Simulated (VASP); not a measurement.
# Bi (R-3m) in VASP: further runs

Runs on Bi. Level: PBE+D3(BJ). Tasks: single point, relaxation of cell and atoms.

Everything below comes from runs of VASP 6.6.1. Logs are shortened: lines on timing, memory, paths and dates and some standing lists are left out, and cuts for length are marked.

## 1. The cell of the first run

Symmetry: R-3m, No. 166, trigonal system. Conventional cell: a = 4.533 Å, b = 4.533 Å, c = 11.626 Å, α = 90.00°, β = 90.00°, γ = 120.00°. Bi (site symmetry 3m) has 6 Bi at 3.10 to 3.43 Å within 4.1 Å.

## 2. Single point, PBE+D3(BJ)

Contents of INCAR:

```
PREC     = Accurate       # precision mode
ENCUT    = 520            # plane-wave cutoff, eV
EDIFF    = 1E-7           # SCF threshold, eV
ISMEAR   = -1             # smearing method
SIGMA    = 0.15           # smearing width, eV
LREAL    = F              # projectors in reciprocal space
LASPH    = T              # aspherical terms in the spheres
NELM     = 80             # most SCF steps
ALGO     = Fast           # electronic algorithm
ISIF     = 2              # what is computed and relaxed
LWAVE    = F              # write WAVECAR
LCHARG   = T              # write CHGCAR
GGA      = PE             # functional
IVDW     = 12             # dispersion correction
LELF     = T              # ELF
LVHAR    = T            
NBANDS   = 22             # bands
```

Contents of KPOINTS:

```
Automatic mesh
0
Gamma
  12 12 12
```

Contents of POSCAR:

```
Bi
1.0
    2.2666987226      1.3086791177      3.8753946646
   -2.2666987226      1.3086791177      3.8753946646
    0.0000000000     -2.6173582353      3.8753946646
Bi
2
Direct
    0.2378786183      0.2378786183      0.2378786183
    0.7621213817      0.7621213817      0.7621213817
```

Potentials or basis: VASP PAW PBE potentials, release 64 (Bi_d).

Launch:

```
cat potpaw_PBE.64/Bi_d/POTCAR > POTCAR
mpirun -np 1 vasp_std > vasp.out
```

OUTCAR:

```text
PREC = Accurate
   ENCUT = 520
   EDIFF = 1E-7
   ISMEAR = -1
   LREAL = F
   LASPH = T
   NELM = 80
   ISIF = 2
   GGA = PE
   IVDW = 12
 IVDW          = 12

 ion  position               nearest neighbor table
   1  0.238  0.238  0.238-   2 3.10   2 3.10   2 3.10   2 3.43   2 3.43   2 3.43
   2  0.762  0.762  0.762-   1 3.10   1 3.10   1 3.10   1 3.43   1 3.43   1 3.43

  LATTYP: Found a trigonal (rhomboedric) cell.
 ALAT       =     4.6764567718
 COS(alpha) =     0.5301234763

  Lattice vectors:

 A1 = (   2.2666987226,   1.3086791177,   3.8753946646)
 A2 = (  -2.2666987226,   1.3086791177,   3.8753946646)
 A3 = (   0.0000000000,  -2.6173582353,   3.8753946646)

Analysis of symmetry for initial positions (statically):
=====================================================================
 Subroutine PRICEL returns:
 Original cell was already a primitive cell.

 Routine SETGRP: Setting up the symmetry group for a
 trigonal (rhombohedral) supercell.

 Subroutine GETGRP returns: Found 12 space group operations
 (whereof 12 operations were pure point group operations)
 out of a pool of 12 trial point group operations.

The static configuration has the point symmetry D_3d.

Analysis of symmetry for dynamics (positions and initial velocities):
=====================================================================
 Subroutine PRICEL returns:
 Original cell was already a primitive cell.

 Routine SETGRP: Setting up the symmetry group for a
 trigonal (rhombohedral) supercell.

 Subroutine GETGRP returns: Found 12 space group operations
 (whereof 12 operations were pure point group operations)
 out of a pool of 12 trial point group operations.

The dynamic configuration has the point symmetry D_3d.

 Subroutine INISYM returns: Found 12 space group operations
 (whereof 12 operations are pure point group operations),
 and found     1 'primitive' translations

----------------------------------------------------------------------------------------

                                     Primitive cell

  volume of cell :      68.9754

  direct lattice vectors                    reciprocal lattice vectors
     2.266698723  1.308679118  3.875394665     0.220585116  0.127354876  0.086012745
    -2.266698723  1.308679118  3.875394665    -0.220585116  0.127354876  0.086012745
     0.000000000 -2.617358235  3.875394665     0.000000000 -0.254709752  0.086012745

  length of vectors
     4.676456772  4.676456772  4.676456772     0.268840566  0.268840566  0.268840566

  position of ions in fractional coordinates (direct lattice)
     0.237878618  0.237878618  0.237878618
     0.762121382  0.762121382  0.762121382

  ion indices of the primitive-cell ions
   primitive index   ion index
                 1           1
                 2           2

----------------------------------------------------------------------------------------

 KPOINTS: Automatic mesh

Automatic generation of k-mesh.
 Grid dimensions read from file:
 generate k-points for:   12   12   12

 Generating k-lattice:

  Cartesian coordinates                     Fractional coordinates (reciprocal lattice)
     0.018382093  0.010612906  0.007167729     0.083333333  0.000000000  0.000000000
    -0.018382093  0.010612906  0.007167729     0.000000000  0.083333333  0.000000000
     0.000000000 -0.021225813  0.007167729     0.000000000  0.000000000  0.083333333

  Length of vectors
     0.022403381  0.022403381  0.022403381

  Shift w.r.t. Gamma in fractional coordinates (k-lattice)
     0.000000000  0.000000000  0.000000000

 Subroutine IBZKPT returns following result:
 ===========================================

 Found    189 irreducible k-points:

 Following reciprocal coordinates:
            Coordinates               Weight
  0.000000  0.000000  0.000000      1.000000
  0.083333  0.000000  0.000000      6.000000
  0.166667  0.000000 -0.000000      6.000000
  0.250000  0.000000  0.000000      6.000000
  0.333333  0.000000  0.000000      6.000000
  0.416667  0.000000  0.000000      6.000000
[... 16 lines left out ...]
  0.500000  0.166667 -0.000000     12.000000
 -0.416667  0.166667 -0.000000     12.000000
 [... further k-points ...]
   k-points           NKPTS =    189   k-points in BZ     NKDIM =    189   number of bands    NBANDS=     22
   number of dos      NEDOS =    301   number of ions     NIONS =      2
   total plane-waves  NPLWV =  46656
   dimension x,y,z NGX =    36 NGY =   36 NGZ =   36
   dimension x,y,z NGXF=    72 NGYF=   72 NGZF=   72
   ions per type =               2
   NGX,Y,Z   is equivalent  to a cutoff of  12.80, 12.80, 12.80 a.u.
   NGXF,Y,Z  is equivalent  to a cutoff of  25.60, 25.60, 25.60 a.u.
 SYSTEM =  unknown system
   PREC   = accura    normal or accurate (medium, high low for compatibility)
   ISTART =      0    job   : 0-new  1-cont  2-samecut
   ICHARG =      2    charge: 1-file 2-atom 10-const
   ISPIN  =      1    spin polarized calculation?
   LNONCOLLINEAR =      F non collinear calculations
   LSORBIT =      F    spin-orbit coupling
   LASPH  =      T    aspherical Exc in radial PAW
   ENCUT  =  520.0 eV  38.22 Ry    6.18 a.u.   8.70  8.70  8.70*2*pi/ulx,y,z
   NELM   =     80;   NELMIN=  2; NELMDL= -5     # of ELM steps
   EDIFF  = 0.1E-06   stopping-criterion for ELM
   LREAL  =      F    real-space projection
   EDIFFG = 0.1E-05   stopping-criterion for IOM
   NSW    =      0    number of steps for IOM
   IBRION =     -1    ionic relax: 0-MD 1-quasi-New 2-CG
   NFREE  =      0    steps in history (QN), initial steepest desc. (CG)
   ISIF   =      2    stress and relaxation
   ISYM   =      2    0-nonsym 1-usesym 2-fastsym
   POTIM  = 0.5000    time-step for ionic-motion
   TEBEG  =    0.0;   TEEND  =   0.0 temperature during run
   PSTRESS=    0.0 pullay stress
   NELECT =      30.0000    total number of electrons
   NUPDOWN=      -1.0000    fix difference up-down
   EMIN   =  10.00;   EMAX   =-10.00  energy-range for DOS
   EFERMI =   0.00;   METHOD = LEGACY
   ISMEAR =    -1;   SIGMA  =   0.15  broadening in eV -4-tet -1-fermi 0-gaus
   EFERMI_NEDOS =   21; number of points for ismear=-14 and -15
   IALGO  =     68    algorithm
   IMIX   =      4    mixing-type and parameters
     AMIX     =   0.40;   BMIX     =  1.00
     AMIX_MAG =   1.60;   BMIX_MAG =  1.00
  volume/ion in A,a.u.               =      34.49       232.73
  Fermi-wavevector in a.u.,A,eV,Ry     =   1.240368  2.343956 20.932735  1.538513
  Thomas-Fermi vector in A             =   2.374812
   LORBIT       =      0    0 simple, 1 ext, 2 COOP (PROOUT), +10 PAW based schemes
   GGA     = PE    functional components
   LHFCALC =     F    Hartree Fock is set to
   AEXX    =    0.0000 exact exchange contribution
   IVDW    =    12    specifies the selected vdW correction
   LEPSILON=     F    determine dielectric tensor
   LRPA    =     F    only Hartree local field effects (RPA)
 non-spin polarized calculation
 RMM-DIIS sequential band-by-band and
  energy-cutoff  :      520.00
  volume of cell :       68.98
 maximum number of plane-waves:      1883
   NGX = 17   NGY = 17   NGZ = 17

 number of electron      29.9999999 magnetization

 Free energy of the ion-electron system (eV)
  ---------------------------------------------------
  ext. energy  EPLUGINS =         0.00000000
  ---------------------------------------------------
  free energy    TOTEN  =        -7.75799561 eV

  energy without entropy =       -7.71409425  energy(sigma->0) =       -7.73604493

 E-fermi :   6.6017     XC(G=0):  -9.6397

 val. band max:        6.5358797579   @ k =   0.4167   0.0833   0.0833
 cond. band min:       6.6409639057   @ k =   0.4167   0.0000   0.0000
 fundamental gap:      0.1050841478
 Fermi energy:         6.6017424771

 k-point     1 :       0.0000    0.0000    0.0000
  band No.  band energies     occupation
      1     -16.3933      2.00000
      2     -16.3933      2.00000
      3     -16.2400      2.00000
      4     -16.2400      2.00000
      5     -16.2321      2.00000
      6     -16.0534      2.00000
[... 14 lines left out ...]
     21      12.2248      0.00000
     22      12.8050      0.00000

 k-point     2 :       0.0833    0.0000    0.0000
  band No.  band energies     occupation
      1     -16.3872      2.00000
      2     -16.3864      2.00000
      3     -16.2373      2.00000
      4     -16.2362      2.00000
      5     -16.2286      2.00000
      6     -16.0565      2.00000
[... 14 lines left out ...]
     21      12.3113      0.00000
     22      13.3777      0.00000

 k-point     3 :       0.1667    0.0000   -0.0000
  band No.  band energies     occupation
      1     -16.3696      2.00000
      2     -16.3661      2.00000
      3     -16.2300      2.00000
      4     -16.2251      2.00000
      5     -16.2180      2.00000
      6     -16.0663      2.00000
[... 14 lines left out ...]
     21      12.6358      0.00000
     22      14.6237      0.00000

 k-point     4 :       0.2500    0.0000    0.0000
  band No.  band energies     occupation
      1     -16.3424      2.00000
      2     -16.3339      2.00000
      3     -16.2194      2.00000
      4     -16.2079      2.00000
      5     -16.2009      2.00000
      6     -16.0834      2.00000
[... 14 lines left out ...]
     21      13.2260      0.00000
     22      16.0738      0.00000

 k-point     5 :       0.3333    0.0000    0.0000
  band No.  band energies     occupation
      1     -16.3097      2.00000
      2     -16.2921      2.00000
      3     -16.2073      2.00000
      4     -16.1863      2.00000
      5     -16.1785      2.00000
      6     -16.1078      2.00000
[... 417 lines left out ...]
 k-point    22 :       0.4167    0.1667   -0.0000
  band No.  band energies     occupation
      1     -16.3340      2.00000
      2     -16.2414      2.00000
      3     -16.2115      2.00000
      4     -16.1855      2.00000
      5     -16.1547      2.00000
      6     -16.1292      2.00000
[... 14 lines left out ...]
     21      15.6117      0.00000
     22      15.9597      0.00000

 k-point    23 :       0.5000    0.1667   -0.0000
  band No.  band energies     occupation
      1     -16.3060      2.00000
      2     -16.2250      2.00000
      3     -16.1884      2.00000
      4     -16.1822      2.00000
      5     -16.1510      2.00000
      6     -16.1341      2.00000
[... 14 lines left out ...]
     21      15.6641      0.00000
     22      15.9408      0.00000

 k-point    24 :      -0.4167    0.1667   -0.0000
  band No.  band energies     occupation
      1     -16.3001      2.00000
      2     -16.2080      2.00000
      3     -16.1902      2.00000
      4     -16.1727      2.00000
      5     -16.1557      2.00000
      6     -16.1401      2.00000
[... 14 lines left out ...]
     21      14.5739      0.00000
     22      16.7624      0.00000

 [... further k-points ...]

------------------------ aborting loop because EDIFF is reached ----------------------------------------

 Edisp (eV)   -0.92605

 E8    (eV) :    -0.4601

  FORCE on cell =-STRESS in cart. coord.  units (eV):
  Direction    XX          YY          ZZ          XY          YZ          ZX
  --------------------------------------------------------------------------------------
  -------------------------------------------------------------------------------------
  Total      -0.02312    -0.02312    -0.02528     0.00000    -0.00000     0.00000
  in kB      -0.53693    -0.53693    -0.58731     0.00000    -0.00000     0.00000
  external pressure =       -0.55 kB  Pullay stress =        0.00 kB

 VOLUME and BASIS-vectors are now :
 -----------------------------------------------------------------------------
  energy-cutoff  :      520.00
  volume of cell :       68.98
      direct lattice vectors                 reciprocal lattice vectors
     2.266698723  1.308679118  3.875394665     0.220585116  0.127354876  0.086012745
    -2.266698723  1.308679118  3.875394665    -0.220585116  0.127354876  0.086012745
     0.000000000 -2.617358235  3.875394665     0.000000000 -0.254709752  0.086012745

 POSITION                                       TOTAL-FORCE (eV/Angst)
 -----------------------------------------------------------------------------------
      0.00000      0.00000      2.76562         0.000000      0.000000      0.006569
      0.00000      0.00000      8.86056         0.000000     -0.000000     -0.006569
 -----------------------------------------------------------------------------------
    total drift:                               -0.000000      0.000000      0.000000

  FREE ENERGIE OF THE ION-ELECTRON SYSTEM (eV)
  ---------------------------------------------------
  free  energy   TOTEN  =        -8.6840414518 eV

  energy  without entropy=       -8.6401400864  energy(sigma->0) =       -8.66209077
```

Wall time 9.7 min (1 thread of Intel Xeon 8259CL, shared host); peak memory 0.37 GiB.

What came out:

```yaml
Free_energy: -8.6840 eV
Pressure: -0.1 GPa
Largest_force: 0.007 eV/Å
Band_gap_on_the_k_mesh: zero (bands 15 and 16 overlap by 0.21 eV)
Dispersion_energy_per_atom: -0.463 eV
```

Forces in eV/Å, atoms in the order of the input:
```
Bi   0.000  0.000  0.007
Bi   0.000  0.000 -0.007
```

Caveat: spin-orbit coupling is left out, which moves the levels of the heavy elements.

## 3. Single point, PBE+D3(BJ)

This run uses another cell than the first one, of 34.58 Å³/atom.

Contents of INCAR:

```
ALGO = Fast
EDIFF = 1E-6
ENCUT = 520
GGA = PE
ISIF = 2
ISMEAR = 0
IVDW = 12
LASPH = T
LCHARG = F
LREAL = F
LWAVE = F
NBANDS = 22
NELM = 80
PREC = Accurate
SIGMA = 0.1
```

Contents of KPOINTS:

```
k-points
0
Gamma
  12 12 12
```

Contents of POSCAR:

```
Bi
1.0
    2.2668040665      1.3087399380      3.8852629479
   -2.2668040665      1.3087399380      3.8852629479
    0.0000000000     -2.6174798760      3.8852629479
Bi
2
Direct
    0.2370949714      0.2370949714      0.2370949714
    0.7629050286      0.7629050286      0.7629050286
```

Potentials or basis: VASP PAW PBE potentials, release 64 (Bi_d).

Launch:

```
cat potpaw_PBE.64/Bi_d/POTCAR > POTCAR
mpirun -np 1 vasp_std > vasp.out
```

It took 8 min on 1 thread of Intel Xeon 8259CL, shared host; peak memory 0.38 GiB.

It converged, with:

| Item | Value |
| --- | --- |
| Free energy | -8.6696 eV |
| Pressure | 0.0 GPa |
| Largest force | 0.006 eV/Å |
| Band gap on the k mesh | zero (bands 15 and 16 overlap by 0.19 eV) |
| Dispersion energy per atom | -0.462 eV |

Forces on the atoms (eV/Å):
```
Bi   0.000  0.000  0.006
Bi   0.000  0.000 -0.006
```

Levels at points of the mesh, in eV from the Fermi level:
```csv
k point,band 13,band 14,band 15,band 16,band 17,band 18
"(0.00, 0.00, 0.00)",-1.50,-1.23,-1.23,2.75,3.05,3.05
"(0.50, 0.00, 0.00)",-1.13,-1.00,-0.26,-0.25,0.38,0.79
"(0.50, 0.50, 0.00)",-4.82,-3.10,-2.97,2.47,5.02,5.37
"(0.50, 0.50, 0.50)",-0.81,-0.52,-0.52,0.52,0.52,0.57
```

Caveat: spin-orbit coupling is left out, which moves the levels of the heavy elements.

[end of part 1 of 2]

The gap in the log of VASP goes by the Fermi energy; the results here count the filled bands.